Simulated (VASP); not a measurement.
Write the native input for VASP 6.6.1 that does the following.

| Quantity | Value |
| --- | --- |
| Task | single point |
| Functional | PBEsol |
| Potentials or basis | VASP PAW PBE potentials, release 64 (K_sv) |
| Cutoff | 520 eV |
| k mesh | 6 × 6 × 1 |
| Occupations | gaussian, width 0.1 eV |
| Spin | no spin polarisation |
| Dipole correction | yes |
| Further INCAR settings | ALGO = Normal; EDIFF = 1e-06; NBANDS = 26 |

The structure of K lies in POSCAR:

```
K
1.0
    4.7623960222      0.0000000000      0.0000000000
   -2.3811980111      4.1243559381      0.0000000000
    0.0000000000      0.0000000000     29.7449568863
K
4
Direct
    0.6666666667      0.3333333333      0.3025722994
    0.3333333333      0.6666666667      0.4341907698
    0.6666666667      0.3333333333      0.5658092302
    0.3333333333      0.6666666667      0.6974277006
```

One way to write it, as run:

INCAR

```
SYSTEM = K
PREC = Accurate
ENCUT = 520
EDIFF = 1E-6
ISMEAR = 0
SIGMA = 0.1
LREAL = .False.
LASPH = .True.
NELM = 100
ALGO = Normal
ISIF = 2
LWAVE = .False.
LCHARG = .False.
LDIPOL = .True.
IDIPOL = 3
DIPOL = 0.5 0.5 0.500
GGA = PS
NBANDS = 26
```

KPOINTS

```
Automatic mesh
0
Gamma
  6 6 1
  0 0 0
```

Potentials or basis: VASP PAW PBE potentials, release 64 (K_sv).

Command:

```bash
$ cat potpaw_PBE.64/K_sv/POTCAR > POTCAR
$ mpirun -np 1 vasp_std > vasp.out
```

Results of the run:

```json
{"Largest force": "0.033 eV/Å", "Band gap on the k mesh": "zero (bands 18 and 19 overlap by 2.03 eV)"}
```

Caveat: the PAW data sets were made with another functional, which shifts forces and pressure a little.

Wall time 88 s on 1 thread of AMD EPYC 9R45 96-Core Processor (Zen 5) (shared host), peak memory 0.58 GiB.
